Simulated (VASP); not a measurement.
# H2CF4 in VASP: a series of runs

The runs below take H2CF4 through single point, with PBE+D3(BJ).

Program: VASP 6.6.1. These are calculated values, not measurements. Logs are shortened: lines on timing, memory, paths and dates and some standing lists are left out, and cuts for length are marked.

## Step 1: The cell of the first run

The cell holds a disordered packing, 21 atoms: a = 6.887 Å, b = 6.887 Å, c = 6.887 Å, α = 90.00°, β = 90.00°, γ = 90.00°.

## Step 2: Single point, PBE+D3(BJ)

Contents of INCAR:

```
PREC     = Accurate       # precision mode
ENCUT    = 1010           # plane-wave cutoff, eV
EDIFF    = 1E-6           # SCF threshold, eV
ISMEAR   = -1             # smearing method
SIGMA    = 0.05           # smearing width, eV
LREAL    = Auto         
LASPH    = True           # aspherical terms in the spheres
NELM     = 120            # most SCF steps
ALGO     = Normal         # electronic algorithm
ISIF     = 2              # what is computed and relaxed
LWAVE    = False          # write WAVECAR
LCHARG   = False          # write CHGCAR
GGA      = PE             # functional
IVDW     = 12             # dispersion correction
NBANDS   = 67             # bands
GGA_COMPAT= False
```

Contents of KPOINTS:

```
Automatic mesh
0
Gamma
  1 1 1
```

Contents of POSCAR:

```
H2CF4
1.0
    6.8873110000      0.0000000000      0.0000000000
    0.0000000000      6.8873110000      0.0000000000
    0.0000000000      0.0000000000      6.8873110000
H C F
6 3 12
Direct
    0.2282313083      0.4787354600      0.5912467144
    0.2181838456      0.3744422170      0.5518118755
    0.8845687381      0.3117181727      0.0171910344
    0.8511013950      0.4082870659     -0.0151002329
    0.6726718163      0.4060510699      0.5785567110
    0.7058342508      0.3458824496      0.6622468479
    0.0911821755      0.9361563606      0.4585388986
    0.6219408416      0.8910879732     -0.0445747259
    0.3582094667      0.4044394104      0.1096509218
    0.2704684020      0.9251506139      0.5164424839
    0.0168570869      1.1019975721      0.5024892879
    0.0758205924      0.9105004842      0.2682033670
   -0.0238264251      0.7912522028      0.5420693214
    0.6429650120      0.9473653796      0.1407515938
    0.4409413195      0.8358414481     -0.0692142405
    0.6682433826      1.0322170728     -0.1703712813
    0.7402453585      0.7474760469     -0.0927067182
    0.5251105983      0.4631125268      0.2001216440
    0.2192582853      0.5291615262      0.1296442109
    0.3984283561      0.3827037867     -0.0762852149
    0.3074349336      0.2275924523      0.1834387906
```

Potentials or basis: VASP PAW PBE potentials, release 64 (H_h, C_h, F_h).

Started as:

```bash
> cat potpaw_PBE.64/H_h/POTCAR potpaw_PBE.64/C_h/POTCAR potpaw_PBE.64/F_h/POTCAR > POTCAR
> mpirun -np 1 vasp_gam > vasp.out
```

OUTCAR:

```text
PREC = Accurate
   ENCUT = 1010
   EDIFF = 1E-6
   ISMEAR = -1
   LREAL = Auto
   LASPH = True
   NELM = 120
   ISIF = 2
   GGA = PE
   IVDW = 12
 IVDW          = 12

 ion  position               nearest neighbor table
   1  0.228  0.479  0.591-   2 0.77
   2  0.218  0.374  0.552-   1 0.77
   3  0.885  0.312  0.017-   4 0.74
   4  0.851  0.408  0.985-   3 0.74
   5  0.673  0.406  0.579-   6 0.75
   6  0.706  0.346  0.662-   5 0.75
   7  0.091  0.936  0.459-  11 1.29  10 1.30  12 1.33  13 1.40
   8  0.622  0.891  0.955-  15 1.31  17 1.32  16 1.34  14 1.34
   9  0.358  0.404  0.110-  19 1.29  20 1.32  21 1.37  18 1.37
  10  0.270  0.925  0.516-   7 1.30
  11  0.017  0.102  0.502-   7 1.29
  12  0.076  0.911  0.268-   7 1.33
  13  0.976  0.791  0.542-   7 1.40
  14  0.643  0.947  0.141-   8 1.34
  15  0.441  0.836  0.931-   8 1.31
  16  0.668  0.032  0.830-   8 1.34
  17  0.740  0.747  0.907-   8 1.32
  18  0.525  0.463  0.200-   9 1.37
  19  0.219  0.529  0.130-   9 1.29
  20  0.398  0.383  0.924-   9 1.32
  21  0.307  0.228  0.183-   9 1.37

  LATTYP: Found a simple cubic cell.
 ALAT       =     6.8873110000

  Lattice vectors:

 A1 = (   6.8873110000,   0.0000000000,   0.0000000000)
 A2 = (   0.0000000000,   6.8873110000,   0.0000000000)
 A3 = (   0.0000000000,   0.0000000000,   6.8873110000)

Analysis of symmetry for initial positions (statically):
=====================================================================
 Subroutine PRICEL returns:
 Original cell was already a primitive cell.

 Routine SETGRP: Setting up the symmetry group for a
 simple cubic supercell.

 Subroutine GETGRP returns: Found  1 space group operations
 (whereof  1 operations were pure point group operations)
 out of a pool of 48 trial point group operations.

The static configuration has the point symmetry C_1 .

Analysis of symmetry for dynamics (positions and initial velocities):
=====================================================================
 Subroutine PRICEL returns:
 Original cell was already a primitive cell.

 Routine SETGRP: Setting up the symmetry group for a
 simple cubic supercell.

 Subroutine GETGRP returns: Found  1 space group operations
 (whereof  1 operations were pure point group operations)
 out of a pool of 48 trial point group operations.

The dynamic configuration has the point symmetry C_1 .

 Subroutine INISYM returns: Found  1 space group operations
 (whereof  1 operations are pure point group operations),
 and found     1 'primitive' translations

----------------------------------------------------------------------------------------

                                     Primitive cell

  volume of cell :     326.7000

  direct lattice vectors                    reciprocal lattice vectors
     6.887311000  0.000000000  0.000000000     0.145194547  0.000000000  0.000000000
     0.000000000  6.887311000  0.000000000     0.000000000  0.145194547  0.000000000
     0.000000000  0.000000000  6.887311000     0.000000000  0.000000000  0.145194547

  length of vectors
     6.887311000  6.887311000  6.887311000     0.145194547  0.145194547  0.145194547

  position of ions in fractional coordinates (direct lattice)
     0.228231308  0.478735460  0.591246714
     0.218183846  0.374442217  0.551811876
     0.884568738  0.311718173  0.017191034
     0.851101395  0.408287066  0.984899767
     0.672671816  0.406051070  0.578556711
     0.705834251  0.345882450  0.662246848
[... 13 lines left out ...]
     0.398428356  0.382703787  0.923714785
     0.307434934  0.227592452  0.183438791

  ion indices of the primitive-cell ions
   primitive index   ion index
                 1           1
                 2           2
                 3           3
                 4           4
                 5           5
                 6           6
[... 13 lines left out ...]
                20          20
                21          21

----------------------------------------------------------------------------------------

 KPOINTS: Automatic mesh

Automatic generation of k-mesh.
 Grid dimensions read from file:
 generate k-points for:    1    1    1

 Generating k-lattice:

  Cartesian coordinates                     Fractional coordinates (reciprocal lattice)
     0.145194547  0.000000000  0.000000000     1.000000000  0.000000000  0.000000000
     0.000000000  0.145194547  0.000000000     0.000000000  1.000000000  0.000000000
     0.000000000  0.000000000  0.145194547     0.000000000  0.000000000  1.000000000

  Length of vectors
     0.145194547  0.145194547  0.145194547

  Shift w.r.t. Gamma in fractional coordinates (k-lattice)
     0.000000000  0.000000000  0.000000000

 Subroutine IBZKPT returns following result:
 ===========================================

 Found      1 irreducible k-points:

 Following reciprocal coordinates:
            Coordinates               Weight
  0.000000  0.000000  0.000000      1.000000
   k-points           NKPTS =      1   k-points in BZ     NKDIM =      1   number of bands    NBANDS=     67
   number of dos      NEDOS =    301   number of ions     NIONS =     21
   total plane-waves  NPLWV = 373248
   dimension x,y,z NGX =    72 NGY =   72 NGZ =   72
   dimension x,y,z NGXF=   144 NGYF=  144 NGZF=  144
   ions per type =               6   3  12
   NGX,Y,Z   is equivalent  to a cutoff of  17.38, 17.38, 17.38 a.u.
   NGXF,Y,Z  is equivalent  to a cutoff of  34.76, 34.76, 34.76 a.u.
 SYSTEM =  unknown system
   PREC   = accura    normal or accurate (medium, high low for compatibility)
   ISTART =      0    job   : 0-new  1-cont  2-samecut
   ICHARG =      2    charge: 1-file 2-atom 10-const
   ISPIN  =      1    spin polarized calculation?
   LNONCOLLINEAR =      F non collinear calculations
   LSORBIT =      F    spin-orbit coupling
   LASPH  =      T    aspherical Exc in radial PAW
   ENCUT  = 1010.0 eV  74.23 Ry    8.62 a.u.  17.85 17.85 17.85*2*pi/ulx,y,z
   NELM   =    120;   NELMIN=  2; NELMDL= -5     # of ELM steps
   EDIFF  = 0.1E-05   stopping-criterion for ELM
   LREAL  =      T    real-space projection
   EDIFFG = 0.1E-04   stopping-criterion for IOM
   NSW    =      0    number of steps for IOM
   IBRION =     -1    ionic relax: 0-MD 1-quasi-New 2-CG
   NFREE  =      0    steps in history (QN), initial steepest desc. (CG)
   ISIF   =      2    stress and relaxation
   ISYM   =      2    0-nonsym 1-usesym 2-fastsym
   POTIM  = 0.5000    time-step for ionic-motion
   TEBEG  =    0.0;   TEEND  =   0.0 temperature during run
   PSTRESS=    0.0 pullay stress
   NELECT =     102.0000    total number of electrons
   NUPDOWN=      -1.0000    fix difference up-down
   EMIN   =  10.00;   EMAX   =-10.00  energy-range for DOS
   EFERMI =   0.00;   METHOD = LEGACY
   ISMEAR =    -1;   SIGMA  =   0.05  broadening in eV -4-tet -1-fermi 0-gaus
   EFERMI_NEDOS =   21; number of points for ismear=-14 and -15
   IALGO  =     38    algorithm
   IMIX   =      4    mixing-type and parameters
     AMIX     =   0.40;   BMIX     =  1.00
     AMIX_MAG =   1.60;   BMIX_MAG =  1.00
  volume/ion in A,a.u.               =      15.56       104.98
  Fermi-wavevector in a.u.,A,eV,Ry     =   1.110602  2.098734 16.781932  1.233437
  Thomas-Fermi vector in A             =   2.247156
   LORBIT       =      0    0 simple, 1 ext, 2 COOP (PROOUT), +10 PAW based schemes
   GGA     = PE    functional components
   LHFCALC =     F    Hartree Fock is set to
   AEXX    =    0.0000 exact exchange contribution
   IVDW    =    12    specifies the selected vdW correction
   LEPSILON=     F    determine dielectric tensor
   LRPA    =     F    only Hartree local field effects (RPA)
 non-spin polarized calculation
  energy-cutoff  :     1010.00
  volume of cell :      326.70
 maximum number of plane-waves:     11924
 NGX is ok and might be reduce to    70
   NGX = 35   NGY = 35   NGZ = 35

 number of electron     102.0000013 magnetization

 Free energy of the ion-electron system (eV)
  ---------------------------------------------------
  ext. energy  EPLUGINS =         0.00000000
  ---------------------------------------------------
  free energy    TOTEN  =       -97.84728914 eV

  energy without entropy =      -97.84728914  energy(sigma->0) =      -97.84728914

 E-fermi :  -4.6405     XC(G=0):  -6.5525

 val. band max:       -5.8449985800   @ k =   0.0000   0.0000   0.0000
 cond. band min:       3.1983410318   @ k =   0.0000   0.0000   0.0000
 fundamental gap:      9.0433396119
 Fermi energy:        -4.6404930926

 k-point     1 :       0.0000    0.0000    0.0000
  band No.  band energies     occupation
      1     -31.0727      2.00000
      2     -30.9051      2.00000
      3     -30.8666      2.00000
      4     -28.4655      2.00000
      5     -28.3139      2.00000
      6     -28.1060      2.00000
[... 55 lines left out ...]
     62       6.6323      0.00000
     63       6.8057      0.00000
 [bands above 63 left out]

------------------------ aborting loop because EDIFF is reached ----------------------------------------

 Edisp (eV)   -0.57089

 E8    (eV) :    -0.1245

  FORCE on cell =-STRESS in cart. coord.  units (eV):
  Direction    XX          YY          ZZ          XY          YZ          ZX
  --------------------------------------------------------------------------------------
  -------------------------------------------------------------------------------------
  Total       2.67125     3.92816     1.82627    -3.35744     0.92355     0.14834
  in kB      13.10015    19.26419     8.95624   -16.46532     4.52921     0.72748
  external pressure =       13.77 kB  Pullay stress =        0.00 kB

 VOLUME and BASIS-vectors are now :
 -----------------------------------------------------------------------------
  energy-cutoff  :     1010.00
  volume of cell :      326.70
      direct lattice vectors                 reciprocal lattice vectors
     6.887311000  0.000000000  0.000000000     0.145194547  0.000000000  0.000000000
     0.000000000  6.887311000  0.000000000     0.000000000  0.145194547  0.000000000
     0.000000000  0.000000000  6.887311000     0.000000000  0.000000000  0.145194547

 POSITION                                       TOTAL-FORCE (eV/Angst)
 -----------------------------------------------------------------------------------
      1.57190      3.29720      4.07210        -0.063844     -0.590078     -0.258885
      1.50270      2.57890      3.80050         0.080574      0.684819      0.236146
      6.09230      2.14690      0.11840         0.145290     -0.377273      0.127532
      5.86180      2.81200      6.78331        -0.088455      0.347795     -0.104904
      4.63290      2.79660      3.98470        -0.030206      0.082158     -0.122222
      4.86130      2.38220      4.56110         0.028985     -0.028658      0.046786
[... 13 lines left out ...]
      2.74410      2.63580      6.36191         0.104151     -0.177549     -0.804383
      2.11740      1.56750      1.26340         0.045254      0.769588     -0.083013
 -----------------------------------------------------------------------------------
    total drift:                                0.004973      0.000412      0.020389

  FREE ENERGIE OF THE ION-ELECTRON SYSTEM (eV)
  ---------------------------------------------------
  free  energy   TOTEN  =       -98.4181784824 eV

  energy  without entropy=      -98.4181784823  energy(sigma->0) =      -98.41817848
```

Wall time 69 s (1 thread of Intel Xeon Platinum 8559C (Emerald Rapids), shared host); peak memory 0.67 GiB.

What came out:

- Free energy: -98.4182 eV
- Pressure: 1.4 GPa
- Largest force: 2.835 eV/Å
- Dispersion energy per atom: -0.027 eV

Forces on the atoms (eV/Å):
```
H   -0.064 -0.590 -0.259
H    0.081  0.685  0.236
H    0.145 -0.377  0.128
H   -0.088  0.348 -0.105
H   -0.030  0.082 -0.122
H    0.029 -0.029  0.047
C   -1.910 -2.070 -0.327
C    0.570  0.260 -0.466
C    1.591 -1.306  0.383
F    1.106 -0.395  0.423
F   -0.742  1.843  0.768
F    0.399 -0.228 -0.763
F    1.068  0.693 -0.085
F    0.370  0.010 -0.355
F   -0.975 -0.121 -0.196
F   -0.405  0.825  0.361
F    0.475 -1.007  0.653
F   -0.909 -0.025 -0.023
F   -0.860  0.810  0.589
F    0.104 -0.178 -0.804
F    0.045  0.770 -0.083
```

Levels at points of the mesh, in eV from the Fermi level:
| k point | band 48 | band 49 | band 50 | band 51 | band 52 | band 53 | band 54 | band 55 |
| --- | --- | --- | --- | --- | --- | --- | --- | --- |
| (0.00, 0.00, 0.00) | -1.65 | -1.49 | -1.47 | -1.20 | 7.84 | 9.08 | 9.14 | 9.65 |

Caveat: the k points lie up to 0.91 Å⁻¹ apart, too coarse for converged energies, forces and pressures.

[end of part 1 of 2]
